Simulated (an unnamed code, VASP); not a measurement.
# BaF2 in VASP and in the unnamed code

```
CELL_PARAMETERS angstrom
0.00000 3.05925 3.05925
3.05925 0.00000 3.05925
3.05925 3.05925 0.00000
ATOMIC_POSITIONS crystal
Ba 0.00000 0.00000 0.00000
F 0.25000 0.25000 0.25000
F 0.75000 0.75000 0.75000
```

Alike in both runs: task single point; functional PBE; k mesh 6 × 6 × 6; occupations gaussian, width 0.02 eV; no spin polarisation.

|  | VASP | unnamed code |
| --- | --- | --- |
| version | VASP 6.6.1 | unnamed code |
| potentials or method | VASP PAW PBE potentials, release 64 (Ba_sv, F_h) | scalar-relativistic, plane waves, PAW |
| plane-wave cutoff (eV) | 1350 | 420 |
| valence electrons in the cell | 24 | 24 |

|  | VASP | unnamed code | unnamed code less VASP |
| --- | --- | --- | --- |
| gap on the k mesh at the Fermi level (eV) | 6.96 | 7.04 | +0.074 |
| least direct gap on the mesh (eV) | 7.04 | 7.13 | +0.087 |
| pressure (GPa) | 5.0 | 3.9 | -1.16 |

Spin-orbit coupling is off throughout.

Time and hardware:

|  | VASP | unnamed code |
| --- | --- | --- |
| wall time | not given | 1.3 s |
| run on | 1 core | 1 thread |
| processor | Intel Xeon Platinum 8488C (Sapphire Rapids) | Arm Neoverse V1 |
| launch command | `mpirun -np 1 vasp_std > vasp.out` | `dft run input.yaml --threads 1 --pin off --max-ram 2560MiB --backend cpu --events-out ev --progress --plain --runs-dir out` |

Each run was timed once on a shared host, so it is rough. A time includes anything else that the run computed. The unnamed code was a development build.
